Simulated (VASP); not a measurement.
Co: single point with BLYP

Co:

```
Co
1.0
     0.00000    2.39710    2.39710
     2.39710    0.00000    2.39710
     2.39710    2.39710    0.00000
Co
2
Cartesian
  0.5993 0.5993 0.5993
  4.1949 4.1949 4.1949
```

This cell differs from its parent crystal: volume scaled by 0.88.

```json
{
  "Program": "VASP 6.6.1",
  "Task": "single point",
  "Functional": "BLYP",
  "Potentials or basis": "VASP PAW PBE potentials, release 64 (Co)",
  "Cutoff": "520 eV",
  "k mesh": "12 × 12 × 12",
  "Occupations": "fermi-dirac, width 0.1 eV",
  "Spin": "no spin polarisation"
}
```

```json
{
  "Pressure": "18.3 GPa",
  "Band gap on the k mesh": "zero (band 9 reaches 8.26 eV, above the bottom of band 10 at 7.43 eV)"
}
```

Levels at points of the mesh, in eV from the Fermi level:
| k point | band 5 | band 6 | band 7 | band 8 | band 9 | band 10 | band 11 | band 12 | band 13 | band 14 |
| --- | --- | --- | --- | --- | --- | --- | --- | --- | --- | --- |
| (0.00, 0.00, 0.00) | -3.13 | -3.13 | -1.17 | -1.17 | -1.17 | 0.32 | 0.32 | 14.17 | 14.17 | 14.17 |
| (0.50, 0.00, 0.00) | -3.15 | -3.15 | -1.48 | -0.65 | -0.65 | 0.10 | 0.10 | 1.64 | 10.36 | 10.36 |
| (0.50, 0.50, 0.00) | -2.08 | -2.08 | -1.49 | -1.49 | 0.28 | 0.28 | 2.07 | 2.07 | 5.19 | 5.19 |

Run time: 25 s on 1 thread of Intel Xeon 6975P-C (shared host), peak memory 0.17 GiB.

Caveat: the PAW data sets were made with another functional, which shifts forces and pressure a little; the run has no spin polarisation. Spin polarisation is off, so any magnetic state and its effect on volume and gap are missing.
